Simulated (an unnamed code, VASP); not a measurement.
TaF4 in VASP and in the unnamed code

Contents of INCAR:

```
SYSTEM = TaF4
  ALGO = Normal
  EDIFF = 1E-6
  ENCUT = 600
  GGA = PE
  GGA_COMPAT = .False.
  ISIF = 2
  ISMEAR = 0
  LASPH = .True.
  LCHARG = .False.
  LREAL = .False.
  LWAVE = .False.
  NBANDS = 28
  NELM = 120
  PREC = Accurate
  SIGMA = 0.1
```

File KPOINTS:

```
k-points
0
Gamma
  4 4 4
  0 0 0
```

POSCAR

```
TaF4
1.0
    0.0000000000      3.3179984600      3.3179984600
    3.3179984600      0.0000000000      3.3179984600
    3.3179984600      3.3179984600      0.0000000000
Ta F
1 4
Direct
    0.5000000000      0.5000000000      0.5000000000
    0.8978501100      0.8978501100      0.8978501100
    0.8978501100      0.8978501100      0.3064496700
    0.8978501100      0.3064496700      0.8978501100
    0.3064496700      0.8978501100      0.8978501100
```

Input for the unnamed code:

```yaml
crystal:
  lattice:
    - [0.0, 3.31799846, 3.31799846]
    - [3.31799846, 0.0, 3.31799846]
    - [3.31799846, 3.31799846, 0.0]
  atoms:
    - { symbol: Ta, position: [0.5, 0.5, 0.5] }
    - { symbol: F, position: [0.89785011, 0.89785011, 0.89785011] }
    - { symbol: F, position: [0.89785011, 0.89785011, 0.30644967] }
    - { symbol: F, position: [0.89785011, 0.30644967, 0.89785011] }
    - { symbol: F, position: [0.30644967, 0.89785011, 0.89785011] }
basis:
  ecutwfc: 420
kpoints:
  mp_grid: { grid: [4, 4, 4] }
hamiltonian:
  xc: pbe
scf:
  occupations: { method: gaussian, width: 0.1 }
  lower_state_search: "off"
output:
  forces: true
  stress: true
  eigenvalues: true
```

Alike in both runs: task single point; functional PBE; k mesh 4 × 4 × 4; occupations gaussian, width 0.1 eV; no spin polarisation.

```csv
,VASP,unnamed code
version,VASP 6.6.1,unnamed code
potentials or method,"VASP PAW PBE potentials, release 64 (Ta_pv, F)","scalar-relativistic, plane waves, PAW"
plane-wave cutoff (eV),600,420
valence electrons in the cell,39,41
```

|  | VASP | unnamed code | unnamed code less VASP |
| --- | --- | --- | --- |
| gap on the k mesh at the Fermi level (eV) | none | none | - |
| pressure (GPa) | -4.0 | -3.7 | +0.24 |
| rms of the force components (eV/Å) | 3.937 | 3.942 | +0.0051 |

Atom by atom the forces differ by 0.005 eV/Å (rms over components). A gap of «none» marks a metal or a gap that the smearing closes. With one functional, cell and mesh, what is left measures potentials, basis and numerics. VASP's potentials hold 39 valence electrons a cell and the unnamed code's 41, so a difference there can come from the potentials and not from the codes.

The k mesh is coarse, so the values compare programs but aren't converged. Neither program's run includes spin-orbit coupling.

Cost of the runs:

- unnamed code: 3.1 s of wall time on 1 thread of an Intel Xeon Platinum 8259CL (Skylake/Cascade Lake), started by `dft run input.yaml --threads 1 --pin off --max-ram 2048MiB --backend cpu --events-out ev --progress --plain --runs-dir out`.

Each run was timed once on a host shared with other jobs, which can slow it. A time includes anything else that the run computed. The unnamed code was a development build.
